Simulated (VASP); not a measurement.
# H4CO in VASP: a series of runs

The runs below take H4CO through single point, with r2SCAN+D3(BJ).

All numbers are computed with VASP 6.6.1; they aren't measurements. Logs are shortened: lines on timing, memory, paths and dates and some standing lists are left out, and cuts for length are marked.

## Step 1: The cell of the first run

The cell holds a disordered packing, 36 atoms: a = 6.851 Å, b = 6.851 Å, c = 6.851 Å, α = 90.00°, β = 90.00°, γ = 90.00°.

## Step 2: Single point, r2SCAN+D3(BJ)

Contents of POSCAR:

```
H4CO
1.0
    6.8512850000      0.0000000000      0.0000000000
    0.0000000000      6.8512850000      0.0000000000
    0.0000000000      0.0000000000      6.8512850000
C O H
6 6 24
Direct
    0.0179236450      0.7675786367      0.8365729932
    0.5052482855      0.0246231181      0.6913447623
    0.1382076501      0.3755645839      0.1409078735
    0.5081528502      0.7891366364      0.1032652999
    0.5661857593      0.5420443026      0.5446715470
    1.0079860931      0.9741968113      0.3542985002
    0.0209011886      0.5964136655      0.7104506673
    0.5040368340      0.1210429868      0.5062553959
    0.2262787200      0.3508246993     -0.0438895769
    0.4530536972      0.9961780892      0.1330845236
    0.6748515060      0.4444129824      0.6935195368
    0.9019475909      0.7938948679      0.3886862100
   -0.1378135634      0.8009300445      0.8582331636
    0.1120373769      0.5031027026      0.7717822277
    0.0806855940      0.7257908553      0.9788820637
    0.0914281044      0.8866074028      0.7609229510
    0.4538126789     -0.1208532414      0.6751288262
    0.6215622325      0.2022248381      0.5062553959
    0.6458788388      0.0256010369      0.7596385204
    0.3949186175      0.0906253352      0.7837653812
   -0.0132967757      0.3651577770      0.1127525712
    0.3430743284      0.2844429914     -0.0180258156
    0.2015096438      0.2665631338      0.2375466792
    0.1576492585      0.5169541188      0.1968681787
    0.4681749482      0.7538731785     -0.0416710150
    0.4753414870      1.0112117654      0.2827644741
    0.6648971689      0.7602953315      0.1193790654
    0.4279051302      0.6866595099      0.1862716264
    0.4102004223      0.5418253656      0.5832336562
    0.8052066145      0.4810192541      0.6783690943
    0.6009675557      0.6978252985      0.5212598804
    0.5917138172      0.4774870699      0.3936487827
    0.9208637504      1.0525908643      0.2399111991
    0.9773641003      0.7146250667      0.4806397632
    1.0125545792      1.0613191540      0.4783774139
    1.1554182901      0.9502305042      0.2880043671
```

Contents of INCAR.step1:

```
PREC = Accurate
ENCUT = 520
ISMEAR = -1
SIGMA = 0.02
LREAL = Auto
LASPH = T
NELM = 80
NBANDS = 66
GGA = PE
ALGO = Normal
EDIFF = 1E-4
LWAVE = T
LCHARG = F
```

Contents of INCAR.step2:

```
PREC = Accurate
ENCUT = 520
EDIFF = 1E-7
ISMEAR = -1
SIGMA = 0.02
LREAL = Auto
LASPH = T
NELM = 80
ALGO = Normal
ISIF = 2
LWAVE = F
LCHARG = F
METAGGA = R2SCAN
LMIXTAU = T
IVDW = 12
VDW_S6 = 1.0
VDW_S8 = 0.78981345
VDW_A1 = 0.49484001
VDW_A2 = 5.73083694
NBANDS = 66
ISTART = 1
```

Contents of KPOINTS:

```
Automatic mesh
0
Gamma
  1 1 1
```

Potentials or basis: VASP PAW PBE potentials, release 64 (C, O, H).

The run is started by

```console
> cat potpaw_PBE.64/C/POTCAR potpaw_PBE.64/O/POTCAR potpaw_PBE.64/H/POTCAR > POTCAR
> cp INCAR.step1 INCAR
> mpirun -np 1 vasp_gam > vasp.out
> cp INCAR.step2 INCAR
> mpirun -np 1 vasp_gam > vasp.out
```

OUTCAR:

```text
PREC = Accurate
   ENCUT = 520
   EDIFF = 1E-7
   ISMEAR = -1
   LREAL = Auto
   LASPH = T
   NELM = 80
   ISIF = 2
   METAGGA = R2SCAN
   IVDW = 12
   ISTART = 1
 IVDW          = 12

 ion  position               nearest neighbor table
   1  0.018  0.768  0.837-  16 1.09  13 1.10  15 1.10   7 1.46
   2  0.505  0.025  0.691-  17 1.06  19 1.07  20 1.08   8 1.43
   3  0.138  0.376  0.141-  24 1.05  21 1.06  23 1.09   9 1.41
   4  0.508  0.789  0.103-  28 1.06  25 1.06  27 1.10  10 1.48
   5  0.566  0.542  0.545-  29 1.10  31 1.11  32 1.14  11 1.43
   6  0.008  0.974  0.354-  35 1.04  36 1.12  33 1.12  12 1.45
   7  0.021  0.596  0.710-  14 0.99   1 1.46
   8  0.504  0.121  0.506-  18 0.98   2 1.43
   9  0.226  0.351  0.956-  22 0.94   3 1.41
  10  0.453  0.996  0.133-  26 1.04   4 1.48
  11  0.675  0.444  0.694-  30 0.93   5 1.43
  12  0.902  0.794  0.389-  34 0.98   6 1.45
  13  0.862  0.801  0.858-   1 1.10
  14  0.112  0.503  0.772-   7 0.99
  15  0.081  0.726  0.979-   1 1.10
  16  0.091  0.887  0.761-   1 1.09
  17  0.454  0.879  0.675-   2 1.06
  18  0.622  0.202  0.506-   8 0.98
[... 16 lines left out ...]
  35  0.013  0.061  0.478-   6 1.04
  36  0.155  0.950  0.288-   6 1.12

  LATTYP: Found a simple cubic cell.
 ALAT       =     6.8512850000

  Lattice vectors:

 A1 = (   6.8512850000,   0.0000000000,   0.0000000000)
 A2 = (   0.0000000000,   6.8512850000,   0.0000000000)
 A3 = (   0.0000000000,   0.0000000000,   6.8512850000)

Analysis of symmetry for initial positions (statically):
=====================================================================
 Subroutine PRICEL returns:
 Original cell was already a primitive cell.

 Routine SETGRP: Setting up the symmetry group for a
 simple cubic supercell.

 Subroutine GETGRP returns: Found  1 space group operations
 (whereof  1 operations were pure point group operations)
 out of a pool of 48 trial point group operations.

The static configuration has the point symmetry C_1 .

Analysis of symmetry for dynamics (positions and initial velocities):
=====================================================================
 Subroutine PRICEL returns:
 Original cell was already a primitive cell.

 Routine SETGRP: Setting up the symmetry group for a
 simple cubic supercell.

 Subroutine GETGRP returns: Found  1 space group operations
 (whereof  1 operations were pure point group operations)
 out of a pool of 48 trial point group operations.

The dynamic configuration has the point symmetry C_1 .

 Subroutine INISYM returns: Found  1 space group operations
 (whereof  1 operations are pure point group operations),
 and found     1 'primitive' translations

----------------------------------------------------------------------------------------

                                     Primitive cell

  volume of cell :     321.6000

  direct lattice vectors                    reciprocal lattice vectors
     6.851285000  0.000000000  0.000000000     0.145958021  0.000000000  0.000000000
     0.000000000  6.851285000  0.000000000     0.000000000  0.145958021  0.000000000
     0.000000000  0.000000000  6.851285000     0.000000000  0.000000000  0.145958021

  length of vectors
     6.851285000  6.851285000  6.851285000     0.145958021  0.145958021  0.145958021

  position of ions in fractional coordinates (direct lattice)
     0.017923645  0.767578637  0.836572993
     0.505248286  0.024623118  0.691344762
     0.138207650  0.375564584  0.140907873
     0.508152850  0.789136636  0.103265300
     0.566185759  0.542044303  0.544671547
     0.007986093  0.974196811  0.354298500
[... 28 lines left out ...]
     0.012554579  0.061319154  0.478377414
     0.155418290  0.950230504  0.288004367

  ion indices of the primitive-cell ions
   primitive index   ion index
                 1           1
                 2           2
                 3           3
                 4           4
                 5           5
                 6           6
[... 28 lines left out ...]
                35          35
                36          36

----------------------------------------------------------------------------------------

 KPOINTS: Automatic mesh

Automatic generation of k-mesh.
 Grid dimensions read from file:
 generate k-points for:    1    1    1

 Generating k-lattice:

  Cartesian coordinates                     Fractional coordinates (reciprocal lattice)
     0.145958021  0.000000000  0.000000000     1.000000000  0.000000000  0.000000000
     0.000000000  0.145958021  0.000000000     0.000000000  1.000000000  0.000000000
     0.000000000  0.000000000  0.145958021     0.000000000  0.000000000  1.000000000

  Length of vectors
     0.145958021  0.145958021  0.145958021

  Shift w.r.t. Gamma in fractional coordinates (k-lattice)
     0.000000000  0.000000000  0.000000000

 Subroutine IBZKPT returns following result:
 ===========================================

 Found      1 irreducible k-points:

 Following reciprocal coordinates:
            Coordinates               Weight
  0.000000  0.000000  0.000000      1.000000
   k-points           NKPTS =      1   k-points in BZ     NKDIM =      1   number of bands    NBANDS=     66
   number of dos      NEDOS =    301   number of ions     NIONS =     36
   total plane-waves  NPLWV = 157464
   dimension x,y,z NGX =    54 NGY =   54 NGZ =   54
   dimension x,y,z NGXF=   108 NGYF=  108 NGZF=  108
   ions per type =               6   6  24
   NGX,Y,Z   is equivalent  to a cutoff of  13.10, 13.10, 13.10 a.u.
   NGXF,Y,Z  is equivalent  to a cutoff of  26.21, 26.21, 26.21 a.u.
 SYSTEM =  unknown system
   PREC   = accura    normal or accurate (medium, high low for compatibility)
   ISTART =      1    job   : 0-new  1-cont  2-samecut
   ICHARG =      0    charge: 1-file 2-atom 10-const
   ISPIN  =      1    spin polarized calculation?
   LNONCOLLINEAR =      F non collinear calculations
   LSORBIT =      F    spin-orbit coupling
   LASPH  =      T    aspherical Exc in radial PAW
   ENCUT  =  520.0 eV  38.22 Ry    6.18 a.u.  12.74 12.74 12.74*2*pi/ulx,y,z
   NELM   =     80;   NELMIN=  2; NELMDL=  0     # of ELM steps
   EDIFF  = 0.1E-06   stopping-criterion for ELM
   LREAL  =      T    real-space projection
   EDIFFG = 0.1E-05   stopping-criterion for IOM
   NSW    =      0    number of steps for IOM
   IBRION =     -1    ionic relax: 0-MD 1-quasi-New 2-CG
   NFREE  =      0    steps in history (QN), initial steepest desc. (CG)
   ISIF   =      2    stress and relaxation
   ISYM   =      2    0-nonsym 1-usesym 2-fastsym
   POTIM  = 0.5000    time-step for ionic-motion
   TEBEG  =    0.0;   TEEND  =   0.0 temperature during run
   PSTRESS=    0.0 pullay stress
   NELECT =      84.0000    total number of electrons
   NUPDOWN=      -1.0000    fix difference up-down
   EMIN   =  10.00;   EMAX   =-10.00  energy-range for DOS
   EFERMI =   0.00;   METHOD = LEGACY
   ISMEAR =    -1;   SIGMA  =   0.02  broadening in eV -4-tet -1-fermi 0-gaus
   EFERMI_NEDOS =   21; number of points for ismear=-14 and -15
   IALGO  =     38    algorithm
   IMIX   =      4    mixing-type and parameters
     AMIX     =   0.40;   BMIX     =  1.00
     AMIX_MAG =   1.60;   BMIX_MAG =  1.00
  volume/ion in A,a.u.               =       8.93        60.29
  Fermi-wavevector in a.u.,A,eV,Ry     =   1.046476  1.977553 14.899900  1.095112
  Thomas-Fermi vector in A             =   2.181316
   LORBIT       =      0    0 simple, 1 ext, 2 COOP (PROOUT), +10 PAW based schemes
   METAGGA = R2SCAN    functional components
   LHFCALC =     F    Hartree Fock is set to
   AEXX    =    0.0000 exact exchange contribution
   IVDW    =    12    specifies the selected vdW correction
   LEPSILON=     F    determine dielectric tensor
   LRPA    =     F    only Hartree local field effects (RPA)
 non-spin polarized calculation
  energy-cutoff  :      520.00
  volume of cell :      321.60
 maximum number of plane-waves:      4355
 NGX is ok and might be reduce to    50

 number of electron      84.0000002 magnetization

 Free energy of the ion-electron system (eV)
  ---------------------------------------------------
  ext. energy  EPLUGINS =         0.00000000
  ---------------------------------------------------
  free energy    TOTEN  =      -193.71884873 eV

  energy without entropy =     -193.71884873  energy(sigma->0) =     -193.71884873

 E-fermi :  -2.0528     XC(G=0):  -7.6112

 val. band max:       -2.6296232268   @ k =   0.0000   0.0000   0.0000
 cond. band min:       2.9339833623   @ k =   0.0000   0.0000   0.0000
 fundamental gap:      5.5636065891
 Fermi energy:        -2.0527870920

 k-point     1 :       0.0000    0.0000    0.0000
  band No.  band energies     occupation
      1     -24.0017      2.00000
      2     -23.6934      2.00000
      3     -23.5027      2.00000
      4     -23.0487      2.00000
      5     -22.6272      2.00000
      6     -22.1293      2.00000
[... 46 lines left out ...]
     53       6.3964      0.00000
     54       6.6941      0.00000
 [bands above 54 left out]

------------------------ aborting loop because EDIFF is reached ----------------------------------------

 Edisp (eV)   -0.75285

 E8    (eV) :    -0.1163

  FORCE on cell =-STRESS in cart. coord.  units (eV):
  Direction    XX          YY          ZZ          XY          YZ          ZX
  --------------------------------------------------------------------------------------
  -------------------------------------------------------------------------------------
  Total       3.47101     1.22770     0.46219     3.91816     2.54901    -1.97282
  in kB      17.29220     6.11628     2.30258    19.51984    12.69892    -9.82838
  external pressure =        8.57 kB  Pullay stress =        0.00 kB

 VOLUME and BASIS-vectors are now :
 -----------------------------------------------------------------------------
  energy-cutoff  :      520.00
  volume of cell :      321.60
      direct lattice vectors                 reciprocal lattice vectors
     6.851285000  0.000000000  0.000000000     0.145958021  0.000000000  0.000000000
     0.000000000  6.851285000  0.000000000     0.000000000  0.145958021  0.000000000
     0.000000000  0.000000000  6.851285000     0.000000000  0.000000000  0.145958021

 POSITION                                       TOTAL-FORCE (eV/Angst)
 -----------------------------------------------------------------------------------
      0.12280      5.25890      5.73160        -0.802829     -0.805658      0.158791
      3.46160      0.16870      4.73660        -0.997333      0.752392     -0.049947
      0.94690      2.57310      0.96540         0.214906     -0.864164     -0.259154
      3.48150      5.40660      0.70750         0.600993      1.586875     -0.707611
      3.87910      3.71370      3.73170        -0.215255      0.354383     -1.092943
      0.05471      6.67450      2.42740        -0.747273     -1.486228     -3.005909
[... 28 lines left out ...]
      0.08602      0.42012      3.27750         0.256434      1.179159      1.768425
      1.06481      6.51030      1.97320        -0.654527      0.028160      0.565346
 -----------------------------------------------------------------------------------
    total drift:                               -0.001105      0.008439     -0.004756

  FREE ENERGIE OF THE ION-ELECTRON SYSTEM (eV)
  ---------------------------------------------------
  free  energy   TOTEN  =      -194.4717004886 eV

  energy  without entropy=     -194.4717004886  energy(sigma->0) =     -194.47170049
```

Wall time 3.7 min (1 thread of Intel Xeon Platinum 8488C (Sapphire Rapids), shared host); peak memory 0.43 GiB.

What came out:

```
Free energy                : -194.4717 eV
Pressure                   : 0.9 GPa
Largest force              : 3.436 eV/Å
Band gap on the k mesh     : 5.56 eV
Dispersion energy per atom : -0.021 eV
```

Forces in eV/Å, atoms in the order of the input:
```
C   -0.803 -0.806  0.159
C   -0.997  0.752 -0.050
C    0.215 -0.864 -0.259
C    0.601  1.587 -0.708
C   -0.215  0.354 -1.093
C   -0.747 -1.486 -3.006
O    0.991 -0.201  0.333
O    0.765 -0.273 -0.196
O   -0.611  0.871 -0.907
O    0.830 -1.496  2.229
O   -2.852 -0.503 -0.401
O    0.779  0.480 -0.015
H    0.413  0.150  0.010
H   -0.111  0.094 -0.230
H    0.022  0.557 -0.495
H    0.153  0.111  0.392
H    0.000 -1.037 -0.451
H   -0.629 -0.056  0.029
H    0.478  0.106  0.240
H    0.171  0.368  0.339
H   -1.327 -0.565  0.355
H    1.599 -0.809 -0.204
H   -0.501  0.045  0.348
H    0.600  1.510  0.702
H   -0.152 -0.159 -1.269
H   -0.236  0.524 -1.779
H   -0.196  0.310  0.279
H   -0.721 -0.426  1.272
H    0.221 -0.539 -0.138
H    2.355  0.847  0.081
H    0.467 -0.494  0.477
H   -0.394  0.122  1.058
H    0.444 -0.402  0.697
H   -0.213  0.121 -0.135
H    0.256  1.179  1.768
H   -0.655  0.028  0.565
```

Levels at points of the mesh, in eV from the valence-band top:
| k point | band 39 | band 40 | band 41 | band 42 | band 43 | band 44 | band 45 | band 46 |
| --- | --- | --- | --- | --- | --- | --- | --- | --- |
| (0.00, 0.00, 0.00) | -0.59 | -0.41 | -0.24 | 0.00 | 5.56 | 7.00 | 7.22 | 7.35 |

Caveat: the k points lie up to 0.92 Å⁻¹ apart; the atoms stand as in a frame of molecular dynamics; the PAW data sets were made with another functional, which shifts forces and pressure a little.

(Continued in part 2 of 2.)
